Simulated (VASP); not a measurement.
Set up this calculation in VASP 6.6.1, as the native input.

```yaml
Task: single point
Functional: r2SCAN
Potentials_or_basis: VASP PAW PBE potentials, release 64 (Bi_d)
Cutoff: 550 eV
k_mesh: 4 × 4 × 4
Occupations: gaussian, width 0.1 eV
Spin: no spin polarisation
Dipole_correction: no
Further_INCAR_settings: ALGO = Normal; EDIFF = 1e-06; NBANDS = 38
```

Crystal: Bi.

```xyz
4
Lattice="4.6584 0.0000 0.0000 0.0000 4.5264 0.0000 -0.3460 0.0000 6.5119" Properties=species:S:1:pos:R:3 pbc="T T T"
Bi    3.2345    3.3948    4.8913
Bi    1.0780    1.1316    1.6207
Bi    3.4005    3.3948    1.6362
Bi    0.9120    1.1316    4.8757
```

One way to write it, as run:

POSCAR

```
Bi
1.0
    4.6584121839      0.0000000000      0.0000000000
    0.0000000000      4.5263885800      0.0000000000
   -0.3459734563      0.0000000000      6.5119480672
Bi
4
Direct
    0.7501123100      0.7500000000      0.7511196700
    0.2498876900      0.2500000000      0.2488803300
    0.7486250800      0.7500000000      0.2512666200
    0.2513749200      0.2500000000      0.7487333800
```

INCAR.step1

```
SYSTEM = Bi
PREC     = Accurate       ! precision mode
ENCUT    = 550            ! plane-wave cutoff, eV
ISMEAR   = 0              ! smearing method
SIGMA    = 0.1            ! smearing width, eV
LREAL    = .False.        ! projectors in reciprocal space
LASPH    = .True.         ! aspherical terms in the spheres
NELM     = 120            ! most SCF steps
NBANDS   = 38             ! bands
GGA      = PE             ! functional
ALGO     = Normal         ! electronic algorithm
EDIFF    = 1E-5           ! SCF threshold, eV
LWAVE    = .True.         ! write WAVECAR
LCHARG   = .False.        ! write CHGCAR
GGA_COMPAT= .False.
```

INCAR.step2

```
SYSTEM = Bi
PREC     = Accurate       ! precision mode
ENCUT    = 550            ! plane-wave cutoff, eV
EDIFF    = 1E-6           ! SCF threshold, eV
ISMEAR   = 0              ! smearing method
SIGMA    = 0.1            ! smearing width, eV
LREAL    = .False.        ! projectors in reciprocal space
LASPH    = .True.         ! aspherical terms in the spheres
NELM     = 120            ! most SCF steps
ALGO     = Normal         ! electronic algorithm
ISIF     = 2              ! what is computed and relaxed
LWAVE    = .False.        ! write WAVECAR
LCHARG   = .False.        ! write CHGCAR
METAGGA  = R2SCAN         ! meta-GGA
LMIXTAU  = .True.       
NBANDS   = 38             ! bands
ISTART   = 1            
GGA_COMPAT= .False.
```

KPOINTS

```
regular mesh
0
Gamma
  4 4 4
  0 0 0
```

Potentials or basis: VASP PAW PBE potentials, release 64 (Bi_d).

Command:

```console
$ cat potpaw_PBE.64/Bi_d/POTCAR > POTCAR
$ cp INCAR.step1 INCAR
$ mpirun -np 1 vasp_std > vasp.out
$ cp INCAR.step2 INCAR
$ mpirun -np 1 vasp_std > vasp.out
```

It gave:

| Property | Result |
| --- | --- |
| Pressure | -0.2 GPa |
| Largest force | 0.018 eV/Å |
| Band gap on the k mesh | zero (bands 30 and 31 overlap by 0.35 eV) |

Caveat: the PAW data sets were made with another functional, which shifts forces and pressure a little; spin-orbit coupling is left out, which moves the levels of the heavy elements.

Wall time 13 min on 1 thread of Oxide Virtual Turin-like Processor, on a shared host, peak memory 0.28 GiB.
